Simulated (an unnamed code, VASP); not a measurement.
**SrAlO4: VASP beside the unnamed code**

The input INCAR:

```
SYSTEM = SrAlO4
PREC = Accurate ; ENCUT = 600
EDIFF = 1E-6 ; ISMEAR = 0
SIGMA = 0.1 ; LREAL = .FALSE.
LASPH = .TRUE. ; NELM = 120
ALGO = Normal ; ISIF = 2
LWAVE = .FALSE. ; LCHARG = .FALSE.
GGA = PE ; NBANDS = 28
GGA_COMPAT = .FALSE.
```

File KPOINTS:

```
Automatic mesh
0
G
  6 6 4
  0 0 0
```

The input POSCAR:

```
SrAlO4
1.0
    3.2729989235     -2.0244031660      0.0000000000
    3.2729989235      2.0244031660      0.0000000000
   -2.4813859218      0.0000000000      5.7846874375
Sr Al O
1 1 4
Direct
    0.0000000000      0.0000000000      0.5000000000
    0.5000000000      0.5000000000      0.0000000000
    0.6002308511      0.6002308511      0.3118367307
    0.5000000000      0.0000000000      0.0000000000
    0.3997691489      0.3997691489      0.6881632693
    0.0000000000      0.5000000000      0.0000000000
```

Input for the unnamed code:

```yaml
crystal:
  lattice:
    - [3.2729989235, -2.024403166, 0.0]
    - [3.2729989235, 2.024403166, 0.0]
    - [-2.4813859218, 0.0, 5.7846874375]
  atoms:
    - { symbol: Sr, position: [0.0, 0.0, 0.5] }
    - { symbol: Al, position: [0.5, 0.5, 0.0] }
    - { symbol: O, position: [0.6002308511, 0.6002308511, 0.3118367307] }
    - { symbol: O, position: [0.5, 0.0, 0.0] }
    - { symbol: O, position: [0.3997691489, 0.3997691489, 0.6881632693] }
    - { symbol: O, position: [0.0, 0.5, 0.0] }
basis:
  ecutwfc: 420
kpoints:
  mp_grid: { grid: [6, 6, 4] }
hamiltonian:
  xc: pbe
scf:
  occupations: { method: gaussian, width: 0.1 }
  lower_state_search: "off"
output:
  forces: true
  stress: true
  eigenvalues: true
```

Change from the starting cell: species swapped into the NbVO4 type (P1, No. 1).

Alike in both runs: task single point; functional PBE; k mesh 6 × 6 × 4; occupations gaussian, width 0.1 eV; no spin polarisation.

|  | VASP | unnamed code |
| --- | --- | --- |
| version | VASP 6.6.1 | unnamed code |
| potentials or method | VASP PAW PBE potentials, release 64 (Sr_sv, Al, O) | scalar-relativistic, plane waves, PAW |
| plane-wave cutoff (eV) | 600 | 420 |
| valence electrons in the cell | 37 | 37 |

|  | VASP | unnamed code | unnamed code less VASP |
| --- | --- | --- | --- |
| gap on the k mesh at the Fermi level (eV) | none | none | - |
| pressure (GPa) | 2.1 | 2.0 | -0.07 |
| traceless stress, the component that is largest in VASP (GPa) | -3.17 | -3.16 | +0.009 |
| rms of the force components (eV/Å) | 0.024 | 0.016 | -0.0080 |

Atom by atom the forces differ by 0.010 eV/Å (rms over components). A gap of «none» marks a metal or a gap that the smearing closes.

Run times:

|  | VASP | unnamed code |
| --- | --- | --- |
| wall time | not given | 6.5 s |
| run on | 1 core | 1 thread |
| processor | Intel Xeon 8259CL | Intel Xeon Platinum 8259CL (Skylake/Cascade Lake) |
| launch command | `mpirun -np 1 vasp_std > vasp.out` | `dft run input.yaml --threads 1 --pin off --max-ram 2560MiB --backend cpu --events-out ev --progress --plain --runs-dir out` |

Each run was timed once on a shared host, so it is rough. A run may also have computed things that aren't shown. The unnamed code was a development build. These times show the scale of the cost.
